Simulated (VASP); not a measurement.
# LuIr3Ru2 in VASP: single point with PBE

Aim: the single point of LuIr3Ru2 with PBE.

Program: VASP 6.6.1. These are calculated values, not measurements. Logs are shortened: lines on timing, memory, paths and dates and some standing lists are left out, and cuts for length are marked.

## 1. The cell of the first run

The typed cell holds 6 atoms: a = 5.833 Å, b = 5.833 Å, c = 3.276 Å, α = 90.00°, β = 90.00°, γ = 120.00°.

## 2. Single point, PBE, collinear spin, ferromagnetic start

The input, INCAR:

```
PREC = Accurate ; ENCUT = 520
EDIFF = 1E-7 ; ISMEAR = 1
SIGMA = 0.1027 ; LREAL = F
LASPH = T ; NELM = 150
ALGO = Normal ; ISIF = 2
LWAVE = F ; LCHARG = F
ISPIN = 2 ; MAGMOM = 3 1 2 1 1 2
LORBIT = 11 ; LMAXMIX = 4
GGA = PE ; NBANDS = 53
```

The input, KPOINTS:

```
Automatic mesh
0
Gamma
  4 4 6
```

The input, POSCAR:

```
LuIr3Ru2
1.0
    5.8325980000      0.0000000000      0.0000000000
   -2.9162990000      5.0511800000      0.0000000000
    0.0000000000      0.0000000000      3.2760920000
Ru Ir Lu
2 3 1
Direct
    0.3333000000      0.6667000000      0.0000000000
    0.6666000000      0.3333000000      0.0000000000
    0.5000000000      0.0000000000      0.5000000000
    0.5000000000      0.5000000000      0.5000000000
    0.0000000000      0.5000000000      0.5000000000
    0.0000000000      0.0000000000      0.0000000000
```

Potentials or basis: VASP PAW PBE potentials, release 64 (Ru_pv, Ir, Lu).

Launch:

```
$ cat potpaw_PBE.64/Ru_pv/POTCAR potpaw_PBE.64/Ir/POTCAR potpaw_PBE.64/Lu/POTCAR > POTCAR
$ mpirun -np 1 vasp_std > vasp.out
```

OUTCAR:

```text
PREC = Accurate
   ENCUT = 520
   EDIFF = 1E-7
   ISMEAR = 1
   LREAL = F
   LASPH = T
   NELM = 150
   ISIF = 2
   ISPIN = 2
   LORBIT = 11
   GGA = PE

 ion  position               nearest neighbor table
   1  0.333  0.667  0.000-   5 2.35   5 2.35   3 2.35   3 2.35   4 2.35   4 2.35   6 3.37   6 3.37
                             6 3.37
   2  0.667  0.333  0.000-   4 2.35   4 2.35   3 2.35   3 2.35   5 2.35   5 2.35   6 3.37   6 3.37
                             6 3.37
   3  0.500  0.000  0.500-   1 2.35   2 2.35   1 2.35   2 2.35   4 2.92   5 2.92   4 2.92   5 2.92
                             6 3.34   6 3.34   6 3.34   6 3.34
   4  0.500  0.500  0.500-   2 2.35   2 2.35   1 2.35   1 2.35   5 2.92   5 2.92   3 2.92   3 2.92
                             6 3.34   6 3.34   6 3.34   6 3.34
   5  0.000  0.500  0.500-   1 2.35   1 2.35   2 2.35   2 2.35   4 2.92   4 2.92   3 2.92   3 2.92
                             6 3.34   6 3.34   6 3.34   6 3.34
   6  0.000  0.000  0.000-   3 3.34   3 3.34   3 3.34   3 3.34   4 3.34   5 3.34   5 3.34   5 3.34
                             5 3.34   4 3.34   4 3.34   4 3.34   2 3.37   1 3.37   2 3.37   1 3.37

  LATTYP: Found a hexagonal cell.
 ALAT       =     5.8325980000
 C/A-ratio  =     0.5616865760

  Lattice vectors:

 A1 = (   5.8325980000,   0.0000000000,   0.0000000000)
 A2 = (  -2.9162990000,   5.0511800000,   0.0000000000)
 A3 = (   0.0000000000,   0.0000000000,   3.2760920000)

Analysis of symmetry for initial positions (statically):
=====================================================================
 Subroutine PRICEL returns:
 Original cell was already a primitive cell.

 Routine SETGRP: Setting up the symmetry group for a
 hexagonal supercell.

 Subroutine GETGRP returns: Found  4 space group operations
 (whereof  4 operations were pure point group operations)
 out of a pool of 24 trial point group operations.

The static configuration has the point symmetry C_2v.

Analysis of symmetry for dynamics (positions and initial velocities):
=====================================================================
 Subroutine PRICEL returns:
 Original cell was already a primitive cell.

 Routine SETGRP: Setting up the symmetry group for a
 hexagonal supercell.

 Subroutine GETGRP returns: Found  4 space group operations
 (whereof  4 operations were pure point group operations)
 out of a pool of 24 trial point group operations.

The dynamic configuration has the point symmetry C_2v.

Analysis of structural, dynamic, and magnetic symmetry:
[... 159 lines left out ...]

 number of electron      80.0000008 magnetization       0.0021275

 Free energy of the ion-electron system (eV)
  ---------------------------------------------------
  ext. energy  EPLUGINS =         0.00000000
  ---------------------------------------------------
  free energy    TOTEN  =       -43.49290257 eV

  energy without entropy =      -43.49506951  energy(sigma->0) =      -43.49362489

 E-fermi :   9.1283     XC(G=0): -13.0692

 val. band max:        9.1232153343   @ k =   0.5000   0.0000   0.0000
 cond. band min:       9.1450548568   @ k =   0.0000   0.0000   0.5000
 fundamental gap:      0.0218395224
 Fermi energy:         9.1282845007

 spin component 1

 k-point     1 :       0.0000    0.0000    0.0000
  band No.  band energies     occupation
      1     -47.6630      1.00000
      2     -34.1399      1.00000
      3     -34.0593      1.00000
      4     -33.9205      1.00000
      5     -33.9203      1.00000
      6     -33.8399      1.00000
[... 1309 lines left out ...]
     51      14.1266      0.00000
     52      14.4411      0.00000

 [... further k-points ...]

 spin component 2

 k-point     1 :       0.0000    0.0000    0.0000
  band No.  band energies     occupation
      1     -47.6631      1.00000
      2     -34.1393      1.00000
      3     -34.0587      1.00000
      4     -33.9202      1.00000
      5     -33.9200      1.00000
      6     -33.8395      1.00000
[... 1309 lines left out ...]
     51      14.1267      0.00000
     52      14.4412      0.00000

 [... further k-points ...]

 [bands above 52 left out]

------------------------ aborting loop because EDIFF is reached ----------------------------------------

  FORCE on cell =-STRESS in cart. coord.  units (eV):
  Direction    XX          YY          ZZ          XY          YZ          ZX
  --------------------------------------------------------------------------------------
  -------------------------------------------------------------------------------------
  Total       16.5642519     16.5804459     54.3865779     -0.0011958      0.0000000      0.0000000
  in kB      274.9612099    275.2300256    902.7995559     -0.0198499      0.0000000      0.0000000
  external PRESSURE =     484.3302638 kB  Pullay stress =       0.0000000 kB

 VOLUME and BASIS-vectors are now :
 -----------------------------------------------------------------------------
  energy-cutoff  :      520.00
  volume of cell :       96.52
      direct lattice vectors                 reciprocal lattice vectors
     5.832598000  0.000000000  0.000000000     0.171450184  0.098986771  0.000000000
    -2.916299000  5.051180000  0.000000000     0.000000000  0.197973543  0.000000000
     0.000000000  0.000000000  3.276092000     0.000000000  0.000000000  0.305241733

 POSITION                                       TOTAL-FORCE (eV/Angst)
 -----------------------------------------------------------------------------------
     -0.00029      3.36762      0.00000         0.002737     -0.002550      0.000000
      2.91601      1.68356      0.00000         0.002413      0.002544      0.000000
      2.91630      0.00000      1.63805         0.003621      0.000016      0.000000
      1.45815      2.52559      1.63805        -0.004451      0.004664      0.000000
     -1.45815      2.52559      1.63805        -0.004477     -0.004673      0.000000
      0.00000      0.00000      0.00000         0.000157     -0.000003      0.000000
 -----------------------------------------------------------------------------------
    total drift:                               -0.000013     -0.000010     -0.000000

  FREE ENERGIE OF THE ION-ELECTRON SYSTEM (eV)
  ---------------------------------------------------
  free  energy   TOTEN  =       -43.4929025719 eV

  energy  without entropy=      -43.4950695133  energy(sigma->0) =      -43.49362489

 total charge

# of ion       s       p       d       f       tot
--------------------------------------------------
    1        0.502   6.366   6.361   0.000  13.229
    2        0.502   6.366   6.361   0.000  13.229
    3        0.783   0.712   7.224   0.000   8.719
    4        0.783   0.711   7.224   0.000   8.718
    5        0.783   0.711   7.224   0.000   8.718
    6        2.237   6.047   0.729  13.986  22.999
--------------------------------------------------
tot          5.589  20.912  35.123  13.986  75.611

 magnetization (x)

# of ion       s       p       d       f       tot
--------------------------------------------------
    1        0.000   0.000   0.000   0.000   0.000
    2        0.000   0.000   0.000   0.000   0.000
    3        0.000   0.000   0.000   0.000   0.000
    4        0.000   0.000   0.000   0.000   0.000
    5        0.000   0.000   0.000   0.000   0.000
    6       -0.000  -0.000  -0.000   0.000  -0.000
--------------------------------------------------
tot          0.000   0.000   0.001   0.000   0.001
```

It took 13 min on 1 thread of Intel Xeon 8259CL, shared host; peak memory 0.5 GiB.

Results:

| Item | Value |
| --- | --- |
| Free energy | -43.4929 eV |
| Pressure | 48.4 GPa |
| Largest force | 0.006 eV/Å |
| Band gap on the k mesh | zero (filled and empty bands overlap) |
| Net moment | 0.00 μB per cell |
| Valence electrons inside the program's atomic spheres | Ru 13.23; Ir 8.72; Lu 23.00 |

Forces in eV/Å, atoms in the order of the input:
```
Ru   0.003 -0.003  0.000
Ru   0.002  0.003  0.000
Ir   0.004  0.000  0.000
Ir  -0.004  0.005  0.000
Ir  -0.004 -0.005  0.000
Lu   0.000  0.000  0.000
```

Stress tensor (GPa, compression positive):
```
27.50  0.00  0.00
 0.00 27.52  0.00
 0.00  0.00 90.28
```

Caveat: the stress differs along the axes, from 27 to 90 GPa; spin-orbit coupling is left out, which moves the levels of the heavy elements.

The gap in the log of VASP goes by the Fermi energy; the results here count the filled bands.